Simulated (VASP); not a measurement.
# SiC (F-43m) in VASP: elastic constants with PBEsol

Aim: the elastic constants of SiC with PBEsol.

Everything below comes from runs of VASP 6.6.1. Logs are shortened: lines on timing, memory, paths and dates and some standing lists are left out, and cuts for length are marked.

### Step 1. The cell of the first run

The structure is cubic, space group F-43m (No. 216). The conventional cell has a = 4.279 Å, b = 4.279 Å, c = 4.279 Å, α = 90.00°, β = 90.00°, γ = 90.00°. Si (site symmetry -43m) has 4 C at 1.85 Å within 2.5 Å. Within 2.5 Å of C (site symmetry -43m) lie 4 Si at 1.85 Å.

### Step 2. Elastic constants, PBEsol

The input, INCAR:

```
PREC = Accurate ; ENCUT = 600
EDIFF = 1E-8 ; ISMEAR = 0
SIGMA = 0.01 ; LREAL = F
LASPH = T ; NELM = 60
ALGO = Normal ; ISIF = 3
LWAVE = F ; LCHARG = F
GGA = PS ; IBRION = 6
NFREE = 2 ; POTIM = 0.015
NSW = 1
```

The input, KPOINTS:

```
regular mesh
0
Gamma
  12 12 12
```

The input, POSCAR:

```
SiC
1.0
    0.0000000000      2.1397000000      2.1397000000
    2.1397000000      0.0000000000      2.1397000000
    2.1397000000      2.1397000000      0.0000000000
Si C
1 1
Direct
    0.0000000000      0.0000000000      0.0000000000
    0.2500000000      0.2500000000      0.2500000000
```

Potentials or basis: VASP PAW PBE potentials, release 64 (Si, C).

On the command line:

```console
cat potpaw_PBE.64/Si/POTCAR potpaw_PBE.64/C/POTCAR > POTCAR
mpirun -np 1 vasp_std > vasp.out
```

OUTCAR:

```text
PREC = Accurate
   ENCUT = 600
   EDIFF = 1E-8
   ISMEAR = 0
   LREAL = F
   LASPH = T
   NELM = 60
   ISIF = 3
   GGA = PS
   IBRION = 6
   NFREE = 2
   POTIM = 0.015
   NSW = 1

 ion  position               nearest neighbor table
   1  0.000  0.000  0.000-   2 1.85   2 1.85   2 1.85   2 1.85
   2  0.250  0.250  0.250-   1 1.85   1 1.85   1 1.85   1 1.85

  LATTYP: Found a face centered cubic cell.
 ALAT       =     4.2794000000

  Lattice vectors:

 A1 = (   0.0000000000,   2.1397000000,   2.1397000000)
 A2 = (   2.1397000000,   0.0000000000,   2.1397000000)
 A3 = (   2.1397000000,   2.1397000000,   0.0000000000)

Analysis of symmetry for initial positions (statically):
=====================================================================
 Subroutine PRICEL returns:
 Original cell was already a primitive cell.

 Routine SETGRP: Setting up the symmetry group for a
 face centered cubic supercell.

 Subroutine GETGRP returns: Found 24 space group operations
 (whereof 24 operations were pure point group operations)
 out of a pool of 48 trial point group operations.

The static configuration has the point symmetry T_d .

Analysis of symmetry for dynamics (positions and initial velocities):
=====================================================================
 Subroutine PRICEL returns:
 Original cell was already a primitive cell.

 Routine SETGRP: Setting up the symmetry group for a
 face centered cubic supercell.

 Subroutine GETGRP returns: Found 24 space group operations
 (whereof 24 operations were pure point group operations)
 out of a pool of 48 trial point group operations.

The dynamic configuration has the point symmetry T_d .

 Subroutine INISYM returns: Found 24 space group operations
 (whereof 24 operations are pure point group operations),
 and found     1 'primitive' translations

----------------------------------------------------------------------------------------

                                     Primitive cell

  volume of cell :      19.5924

  direct lattice vectors                    reciprocal lattice vectors
     0.000000000  2.139700000  2.139700000    -0.233677618  0.233677618  0.233677618
     2.139700000  0.000000000  2.139700000     0.233677618 -0.233677618  0.233677618
     2.139700000  2.139700000  0.000000000     0.233677618  0.233677618 -0.233677618

  length of vectors
     3.025992759  3.025992759  3.025992759     0.404741508  0.404741508  0.404741508

  position of ions in fractional coordinates (direct lattice)
     0.000000000  0.000000000  0.000000000
     0.250000000  0.250000000  0.250000000

  ion indices of the primitive-cell ions
   primitive index   ion index
                 1           1
                 2           2

----------------------------------------------------------------------------------------

 KPOINTS: regular mesh

Automatic generation of k-mesh.
 Grid dimensions read from file:
 generate k-points for:   12   12   12

 Generating k-lattice:

  Cartesian coordinates                     Fractional coordinates (reciprocal lattice)
    -0.019473135  0.019473135  0.019473135     0.083333333  0.000000000  0.000000000
     0.019473135 -0.019473135  0.019473135     0.000000000  0.083333333  0.000000000
     0.019473135  0.019473135 -0.019473135     0.000000000  0.000000000  0.083333333

  Length of vectors
     0.033728459  0.033728459  0.033728459

  Shift w.r.t. Gamma in fractional coordinates (k-lattice)
     0.000000000  0.000000000  0.000000000

 Subroutine IBZKPT returns following result:
 ===========================================

 Found     72 irreducible k-points:

 Following reciprocal coordinates:
            Coordinates               Weight
  0.000000  0.000000  0.000000      1.000000
  0.083333  0.000000  0.000000      8.000000
  0.166667  0.000000  0.000000      8.000000
  0.250000  0.000000  0.000000      8.000000
  0.333333  0.000000  0.000000      8.000000
  0.416667  0.000000  0.000000      8.000000
[... 16 lines left out ...]
  0.500000  0.166667  0.000000     24.000000
 -0.416667  0.166667  0.000000     24.000000
 [... further k-points ...]
   k-points           NKPTS =     72   k-points in BZ     NKDIM =     72   number of bands    NBANDS=      8
[... 34 lines left out ...]
   IALGO  =     38    algorithm
   IMIX   =      4    mixing-type and parameters
     AMIX     =   0.40;   BMIX     =  1.00
     AMIX_MAG =   1.60;   BMIX_MAG =  1.00
  volume/ion in A,a.u.               =       9.80        66.11
  Fermi-wavevector in a.u.,A,eV,Ry     =   1.214531  2.295131 20.069758  1.475086
  Thomas-Fermi vector in A             =   2.349948
   LORBIT       =      0    0 simple, 1 ext, 2 COOP (PROOUT), +10 PAW based schemes
   GGA     = PS    functional components
   LHFCALC =     F    Hartree Fock is set to
   AEXX    =    0.0000 exact exchange contribution
   IVDW    =     0    specifies the selected vdW correction
   LEPSILON=     F    determine dielectric tensor
   LRPA    =     F    only Hartree local field effects (RPA)
 finite differences with symmetry
 non-spin polarized calculation
 Gauss-broadening in eV      SIGMA  =   0.01
  energy-cutoff  :      600.00
  volume of cell :       19.59
 maximum number of plane-waves:       664
   NGX = 13   NGY = 13   NGZ = 13

--------------------------------------- Ionic step        1  -------------------------------------------

 number of electron       7.9999999 magnetization

 Free energy of the ion-electron system (eV)
  ---------------------------------------------------
  ext. energy  EPLUGINS =         0.00000000
  ---------------------------------------------------
  free energy    TOTEN  =       -15.87078721 eV

  energy without entropy =      -15.87078721  energy(sigma->0) =      -15.87078721

------------------------ aborting loop because EDIFF is reached ----------------------------------------

  FORCE on cell =-STRESS in cart. coord.  units (eV):
  Direction    XX          YY          ZZ          XY          YZ          ZX
  --------------------------------------------------------------------------------------
  -------------------------------------------------------------------------------------
  Total        1.6480157      1.6480157      1.6480157     -0.0000000     -0.0000000     -0.0000000
  in kB      134.7669081    134.7669081    134.7669081     -0.0000000     -0.0000000     -0.0000000
  external PRESSURE =     134.7669081 kB  Pullay stress =       0.0000000 kB
[... 89 lines left out ...]
  FREE ENERGIE OF THE ION-ELECTRON SYSTEM (eV)
  ---------------------------------------------------
  free  energy   TOTEN  =       -15.8400038991 eV

  energy  without entropy=      -15.8400038991  energy(sigma->0) =      -15.84000390

[... ionic steps 4 to 14 ...]

--------------------------------------- Ionic step       15  -------------------------------------------

 number of electron       7.9999999 magnetization

------------------------ aborting loop because EDIFF is reached ----------------------------------------
[... 67 lines left out ...]
--------------------------------------- Ionic step       17  -------------------------------------------

 number of electron       7.9999999 magnetization

 Free energy of the ion-electron system (eV)
  ---------------------------------------------------
  ext. energy  EPLUGINS =         0.00000000
  ---------------------------------------------------
  free energy    TOTEN  =       -15.86834969 eV

  energy without entropy =      -15.86834969  energy(sigma->0) =      -15.86834969

 E-fermi :   8.8712     XC(G=0): -11.7416

 val. band max:        8.7515450444   @ k =   0.0000   0.0000   0.0000
 cond. band min:       9.8627366889   @ k =   0.5000   0.5000   0.0000
 fundamental gap:      1.1111916444
 Fermi energy:         8.8712126645

 k-point     1 :       0.0000    0.0000    0.0000
  band No.  band energies     occupation
      1      -7.1797      2.00000
      2       8.6082      2.00000
      3       8.6811      2.00000
      4       8.7515      2.00000
      5      15.5046      0.00000
      6      16.2842      0.00000
      7      16.3103      0.00000
      8      16.3380      0.00000
[... 243 lines left out ...]
 k-point    24 :      -0.4167    0.1667    0.0000
  band No.  band energies     occupation
      1      -3.0244      2.00000
      2       0.3183      2.00000
      3       5.5305      2.00000
      4       7.1234      2.00000
      5      13.8905      0.00000
      6      16.7852      0.00000
      7      17.4644      0.00000
      8      20.2840      0.00000

 [... further k-points ...]

------------------------ aborting loop because EDIFF is reached ----------------------------------------

  FORCE on cell =-STRESS in cart. coord.  units (eV):
  Direction    XX          YY          ZZ          XY          YZ          ZX
  --------------------------------------------------------------------------------------
  -------------------------------------------------------------------------------------
  Total        1.6473038      1.6541022      1.6541022      0.0000000      0.1750418      0.0000000
  in kB      134.7086916    135.2646362    135.2646362      0.0000000     14.3140914      0.0000000
  external PRESSURE =     135.0793213 kB  Pullay stress =       0.0000000 kB
[... 17 lines left out ...]
  FREE ENERGIE OF THE ION-ELECTRON SYSTEM (eV)
  ---------------------------------------------------
  free  energy   TOTEN  =       -15.8683496934 eV

  energy  without entropy=      -15.8683496934  energy(sigma->0) =      -15.86834969

 INTERNAL STRAIN TENSORS FROM STRAINED CELLS
 ============================================

 INTERNAL STRAIN TENSOR FOR ION    1 for displacements in x,y,z  (eV/Angst):
          X           Y           Z          XY          YZ          ZX
  --------------------------------------------------------------------------------
  x     0.00000    -0.00000     0.00000    -0.00000    11.66522     0.00000
  y     0.00000     0.00000     0.00000    -0.00000     0.00000    11.66535
  z     0.00000    -0.00000     0.00000    11.66523    -0.00000     0.00000

 INTERNAL STRAIN TENSORS FROM DISPLACED ATOMS
 ============================================

 INTERNAL STRAIN TENSOR FOR ION    1 for displacements in x,y,z  (eV/Angst):
          X           Y           Z          XY          YZ          ZX
  --------------------------------------------------------------------------------
  x     0.00000     0.00000     0.00000     0.00000    11.68087     0.00000
  y     0.00000     0.00000     0.00000     0.00000     0.00000    11.68087
  z     0.00000     0.00000     0.00000    11.68087     0.00000     0.00000

 INTERNAL STRAIN TENSOR FOR ION    2 for displacements in x,y,z  (eV/Angst):
          X           Y           Z          XY          YZ          ZX
  --------------------------------------------------------------------------------
  x     0.00000     0.00000     0.00000     0.00000   -11.66727     0.00000
  y     0.00000     0.00000     0.00000     0.00000     0.00000   -11.66727
  z     0.00000     0.00000     0.00000   -11.66727     0.00000     0.00000

 Eigenvectors and eigenvalues of the dynamical matrix
 ----------------------------------------------------

   1 f  =   25.086422 THz   157.622636 2PiTHz  836.792956 cm-1   103.749057 meV
             X         Y         Z           dx          dy          dz
      0.000000  0.000000  0.000000     0.000000    0.547344    0.000000
      1.069850  1.069850  1.069850     0.000000   -0.836908    0.000000
[... 21 lines left out ...]
   6 f/i=    0.000802 THz     0.005037 2PiTHz    0.026743 cm-1     0.003316 meV
             X         Y         Z           dx          dy          dz
      0.000000  0.000000  0.000000     0.000000    0.000000    0.836908
      1.069850  1.069850  1.069850     0.000000    0.000000    0.547344

--------------------------------------------------------------------------------------------------------

 ELASTIC MODULI CONTR FROM IONIC RELAXATION (kBar)
 Direction    XX          YY          ZZ          XY          YZ          ZX
 --------------------------------------------------------------------------------
 XX          -0.0000      0.0000      0.0000      0.0000     -0.0000      0.0000
 YY           0.0000     -0.0000      0.0000      0.0000      0.0000     -0.0000
 ZZ           0.0000      0.0000     -0.0000     -0.0000      0.0000      0.0000
 XY           0.0000      0.0000     -0.0000   -514.4292      0.0000      0.0000
 YZ          -0.0000      0.0000      0.0000      0.0000   -514.4292      0.0000
 ZX           0.0000     -0.0000      0.0000      0.0000      0.0000   -514.4292
 --------------------------------------------------------------------------------

 TOTAL ELASTIC MODULI (kBar)
 Direction    XX          YY          ZZ          XY          YZ          ZX
 --------------------------------------------------------------------------------
 XX        4257.5205   1737.5053   1737.5053      0.0000     -0.0000     -0.0000
 YY        1737.5053   4257.5205   1737.5053      0.0000      0.0000     -0.0000
 ZZ        1737.5053   1737.5053   4257.5205     -0.0000      0.0000     -0.0000
 XY           0.0000      0.0000     -0.0000   2649.2626      0.0000      0.0000
 YZ          -0.0000      0.0000      0.0000      0.0000   2649.2626      0.0000
 ZX          -0.0000     -0.0000     -0.0000      0.0000      0.0000   2649.2626
 --------------------------------------------------------------------------------
```

It took 9.4 min on 1 thread of Intel Xeon 8259CL, shared host; peak memory 0.31 GiB.

What came out:

- Elastic constants C11, C12, C44: 439, 187, 265 GPa
- Voigt bulk modulus: 271 GPa
- Highest phonon frequency at Γ, LO-TO splitting left out: 837 cm⁻¹

Phonon frequencies in cm⁻¹ (negative: imaginary):
```
              q point        frequencies
(0.000, 0.000, 0.000)  0 0 0 837 837 837
```

Elastic tensor in Voigt notation (GPa, in the Cartesian axes of the cell as first typed):
```
439 187 187   0   0   0
187 439 187   0   0   0
187 187 439   0   0   0
  0   0   0 265   0   0
  0   0   0   0 265   0
  0   0   0   0   0 265
```

Clamped-ion elastic tensor (GPa):
```
439 187 187   0   0   0
187 439 187   0   0   0
187 187 439   0   0   0
  0   0   0 316   0   0
  0   0   0   0 316   0
  0   0   0   0   0 316
```

Note on the elastic constants: the cell is under a pressure of 13.5 GPa, the mean of the first three numbers on the first "in kB" line of OUTCAR. With IBRION = 6, VASP's tables follow a convention in which the nine constants of the upper-left block (C11, C12, …, C33) lack the cell's pressure, while stability, moduli and sound speeds follow from the slopes of stress against strain, which include it. So 13.5 GPa was added to those nine, and the others, such as C44, are unchanged. That makes C11 439 GPa in place of 426, and the Voigt bulk modulus 271 GPa in place of 258. The table in the OUTCAR excerpt is as VASP printed it.

Caveat: the cell is under stress, which shifts elastic constants; the PAW data sets were made with another functional, which shifts forces and pressure a little.
